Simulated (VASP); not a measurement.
Here is a VASP 6.6.1 calculation.

Contents of INCAR:

```
SYSTEM = RbTl17S9
PREC = Accurate ; ENCUT = 400
EDIFF = 1E-6 ; ISMEAR = -1
SIGMA = 0.01 ; LREAL = .False.
LASPH = .True. ; NELM = 120
ALGO = Normal ; ISIF = 2
LWAVE = .False. ; LCHARG = .False.
GGA = PE ; NBANDS = 161
GGA_COMPAT = .False.
```

File KPOINTS:

```
regular mesh
0
Gamma
  2 2 2
  0 0 0
```

Contents of POSCAR:

```
RbTl17S9
1.0
    6.0750000000      3.5074028853      6.0633333333
   -6.0750000000      3.5074028853      6.0633333333
    0.0000000000     -7.0148057707      6.0633333333
Tl Rb S
17 1 9
Direct
    0.0564042942      0.9956405219      0.7382283022
    0.7387596954      0.0710625514      1.0008486819
    0.9999619469      0.7417349654      0.0419255757
    0.3783350856      0.3482606669      0.9873697523
    0.9888357012      0.3503932500      0.3478590041
    0.3578843435      0.9782389491      0.3710123379
    0.3166768995      0.7095212739      0.6574825765
    0.6587478077      0.3231098627      0.7117836792
    0.3612742531      0.9778112111      0.9969804472
    1.0000393201      0.3626151189      0.9721125791
    0.9818044110      0.9796092354      0.3631935838
    0.6057789916      0.2872847699      0.3536714257
    0.3310778469      0.6078605668      0.2838600626
    0.2843668688      0.3424970741      0.6139606804
    0.9433517417      0.6223036624      0.6692439739
    0.6780026630      0.9473228920      0.6268111796
    0.6184582896      0.6888973829      0.9358673581
    0.7022041785      0.6523884649      0.3032092441
    0.0520271432      0.0519483982      0.0539125534
    0.2968577446      0.2869669339      0.2980733124
    0.6257798484      0.6329984453      0.6440260288
    0.0320254697      0.6650727655      0.3621767639
    0.3717727204      0.0385927539      0.6815608109
    0.6828594997      0.3889182097      0.0487692847
    0.9749280448      0.2970873887      0.6649532062
    0.6691730333      0.9952278066      0.3047817798
    0.2982121577      0.6622348788      0.9719258156
```

Potentials or basis: VASP PAW PBE potentials, release 64 (Tl_d, Rb_sv, S).

Launch:

```bash
$ cat potpaw_PBE.64/Tl_d/POTCAR potpaw_PBE.64/Rb_sv/POTCAR potpaw_PBE.64/S/POTCAR > POTCAR
$ mpirun -np 1 vasp_std > vasp.out
```

**Question.** What does it give for the pressure?

**Answer.** 2.5 GPa.

**Question.** Predict the largest force.

**Answer.** 0.031 eV/Å.

Stress tensor (GPa, compression positive):
```
 2.54 -0.01  0.05
-0.01  2.61  0.08
 0.05  0.08  2.29
```

The PBE single point behind this (27 atoms in its input) took 35 min of wall time on one MPI rank of Intel Xeon 8259CL. The host was shared with other jobs.
